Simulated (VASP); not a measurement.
# C (Fd-3m) in VASP: further runs, part 2 of 2

VASP 6.6.1.

## Step 3: Single point, LDA

This run uses another cell than the first one, of 5.51 Å³/atom.

The input, INCAR:

```
ALGO = Normal
EDIFF = 1E-6
ENCUT = 600
GGA = CA
GGA_COMPAT = F
ISIF = 2
ISMEAR = -1
LASPH = T
LCHARG = F
LREAL = F
LWAVE = F
NBANDS = 11
NELM = 120
PREC = Accurate
SIGMA = 0.01
```

The input, KPOINTS:

```
k-points
0
Gamma
  13 13 13
```

The input, POSCAR:

```
C
1.0
    0.0000000000      1.7657256189      1.7657256189
    1.7657256189      0.0000000000      1.7657256189
    1.7657256189      1.7657256189      0.0000000000
C
2
Direct
    0.0000000000      0.0000000000      0.0000000000
    0.2500000000      0.2500000000      0.2500000000
```

Potentials or basis: VASP PAW LDA potentials, release 64 (C).

Command:

```console
$ cat potpaw_LDA.64/C/POTCAR > POTCAR
$ mpirun -np 1 vasp_std > vasp.out
```

OUTCAR:

```text
EDIFF = 1E-6
   ENCUT = 600
   GGA = CA
   ISIF = 2
   ISMEAR = -1
   LASPH = T
   LREAL = F
   NELM = 120
   PREC = Accurate

 ion  position               nearest neighbor table
   1  0.000  0.000  0.000-   2 1.53   2 1.53   2 1.53   2 1.53
   2  0.250  0.250  0.250-   1 1.53   1 1.53   1 1.53   1 1.53

  LATTYP: Found a face centered cubic cell.
 ALAT       =     3.5314512378

  Lattice vectors:

 A1 = (   0.0000000000,   1.7657256189,   1.7657256189)
 A2 = (   1.7657256189,   0.0000000000,   1.7657256189)
 A3 = (   1.7657256189,   1.7657256189,   0.0000000000)

Analysis of symmetry for initial positions (statically):
=====================================================================
 Subroutine PRICEL returns:
 Original cell was already a primitive cell.

 Routine SETGRP: Setting up the symmetry group for a
 face centered cubic supercell.

 Subroutine GETGRP returns: Found 48 space group operations
 (whereof 24 operations were pure point group operations)
 out of a pool of 48 trial point group operations.

The static configuration has the point symmetry T_d .
[... 171 lines left out ...]
      1     -11.5561      2.00000
      2      10.1633      2.00000
      3      10.1633      2.00000
      4      10.1633      2.00000
      5      15.7902      0.00000
      6      15.7902      0.00000
      7      15.7902      0.00000
      8      24.4066      0.00000
      9      29.5635      0.00000
     10      37.1310      0.00000
     11      37.1310      0.00000
[... 309 lines left out ...]
 k-point    24 :       0.4615    0.1538    0.0000
  band No.  band energies     occupation
      1      -6.4159      2.00000
      2      -1.2493      2.00000
      3       5.6790      2.00000
      4       6.1558      2.00000
      5      17.3041      0.00000
      6      20.8639      0.00000
      7      21.4822      0.00000
      8      24.2066      0.00000
      9      30.8088      0.00000
     10      33.7675      0.00000
     11      37.4971      0.00000

 [... further k-points ...]

------------------------ aborting loop because EDIFF is reached ----------------------------------------

  FORCE on cell =-STRESS in cart. coord.  units (eV):
  Direction    XX          YY          ZZ          XY          YZ          ZX
  --------------------------------------------------------------------------------------
  -------------------------------------------------------------------------------------
  Total        0.0651734      0.0651734      0.0651734      0.0000000     -0.0000000     -0.0000000
  in kB        9.4837738      9.4837738      9.4837738      0.0000000     -0.0000000     -0.0000000
  external PRESSURE =       9.4837738 kB  Pullay stress =       0.0000000 kB

 VOLUME and BASIS-vectors are now :
 -----------------------------------------------------------------------------
  energy-cutoff  :      600.00
  volume of cell :       11.01
      direct lattice vectors                 reciprocal lattice vectors
     0.000000000  1.765725619  1.765725619    -0.283169704  0.283169704  0.283169704
     1.765725619  0.000000000  1.765725619     0.283169704 -0.283169704  0.283169704
     1.765725619  1.765725619  0.000000000     0.283169704  0.283169704 -0.283169704

 POSITION                                       TOTAL-FORCE (eV/Angst)
 -----------------------------------------------------------------------------------
      0.00000      0.00000      0.00000        -0.000000      0.000000      0.000000
      0.88286      0.88286      0.88286         0.000000     -0.000000     -0.000000
 -----------------------------------------------------------------------------------
    total drift:                                0.000000      0.000000      0.000000

  FREE ENERGIE OF THE ION-ELECTRON SYSTEM (eV)
  ---------------------------------------------------
  free  energy   TOTEN  =       -20.2520100531 eV

  energy  without entropy=      -20.2520100531  energy(sigma->0) =      -20.25201005
```

OSZICAR:

```text
N       E                     dE             d eps       ncg     rms          rms(c)
DAV:   1     0.843210389094E+00    0.84321E+00   -0.52998E+03  1883   0.809E+02
DAV:   2    -0.206841603579E+02   -0.21527E+02   -0.20750E+02  2434   0.136E+02
DAV:   3    -0.211186245101E+02   -0.43446E+00   -0.43307E+00  2208   0.146E+01
DAV:   4    -0.211194255812E+02   -0.80107E-03   -0.80105E-03  1971   0.771E-01
DAV:   5    -0.211194266984E+02   -0.11171E-05   -0.11168E-05  2118   0.277E-02    0.589E+00
DAV:   6    -0.204759381800E+02    0.64349E+00   -0.34383E-01  1896   0.409E+00    0.341E+00
DAV:   7    -0.202521275564E+02    0.22381E+00   -0.40757E-01  2013   0.446E+00    0.749E-01
DAV:   8    -0.202520250267E+02    0.10253E-03   -0.99641E-03  1959   0.831E-01    0.295E-02
DAV:   9    -0.202520085517E+02    0.16475E-04   -0.38360E-05  2112   0.488E-02    0.208E-02
DAV:  10    -0.202520101316E+02   -0.15799E-05   -0.22740E-06  2008   0.126E-02    0.496E-03
DAV:  11    -0.202520100531E+02    0.78484E-07   -0.92971E-08  1031   0.234E-03
   1 F= -.20252010E+02 E0= -.20252010E+02  d E =-.727628E-14
```

It took 5.6 s on 1 thread of Intel Xeon Platinum 8488C (Sapphire Rapids), shared host; peak memory 0.12 GiB.

Results:

```
Free energy            : -20.2520 eV
Pressure               : 0.9 GPa
Band gap on the k mesh : 4.18 eV (least direct gap 5.63 eV)
```

Levels at points of the mesh, in eV from the valence-band top:
```csv
k point,band 2,band 3,band 4,band 5,band 6,band 7
"(0.00, 0.00, 0.00)",0.00,0.00,0.00,5.63,5.63,5.63
```

Caveat: an odd mesh through Γ misses points on the zone boundary, where band edges can lie. As with any semilocal functional, this LDA gap is likely too small.
